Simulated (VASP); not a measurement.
Runs of VASP 6.6.1 on ZnAu. The structure is that of space group P-6m2 (No. 187), or close to it. The cells are those of the table. 

```tsv
task	cell	k mesh	cutoff (eV)	gap on the mesh (eV)	pressure (GPa)	relaxed volume (Å³/atom)
relaxation of cell and atoms	relaxed from a = 2.909, b = 2.909, c = 4.362 Å, angles 90.0, 90.0, 120.0°, 2 atoms	6 × 6 × 4	600	none	0.1	16.54
single point	a = 3.515, b = 3.515, c = 3.386 Å, angles 90.0, 90.0, 120.0°, 2 atoms	6 × 6 × 6	520	none	0.4	-
relaxation of cell and atoms	relaxed from a = 3.277, b = 3.277, c = 3.197 Å, angles 90.0, 90.0, 120.0°, 2 atoms	6 × 6 × 6	600	none	0.1	18.12
single point	a = 3.979, b = 3.979, c = 2.809 Å, angles 90.0, 90.0, 120.0°, 2 atoms	18 × 18 × 20	520	none	0.4	-
single point	a = 3.277, b = 3.277, c = 3.197 Å, angles 90.0, 90.0, 120.0°, 2 atoms	6 × 6 × 6	520	none	(a)	-
```

Alike in all rows: level PBE; potentials or basis VASP PAW PBE potentials, release 64 (Zn, Au); no spin polarisation; smearing gaussian 0.1 eV.

Fill in the values left out.

(a) 31.7.

Caveats: some runs use coarse meshes; spin-orbit coupling is left out, which moves the levels of the heavy elements; the volume moved by over 15 % at a fixed basis, so the end points are rough (at least some runs).

A k mesh can miss the band edges, and the runs leave out spin-orbit coupling on Au.

A gap of «none» marks levels without a gap at the run's occupations.

Wall times with 2 atoms in the input: PBE single point (3 runs), 17 s to 2 min each; PBE cell relaxation (2 runs), 53 to 79 s each. They ran on one MPI rank of Intel Xeon 6975P-C (Granite Rapids) or virtual AMD Turin. Launch command: `mpirun -np 1 vasp_std > vasp.out`. Each time covers all that its run computed. The hosts were shared, so the times are rough.
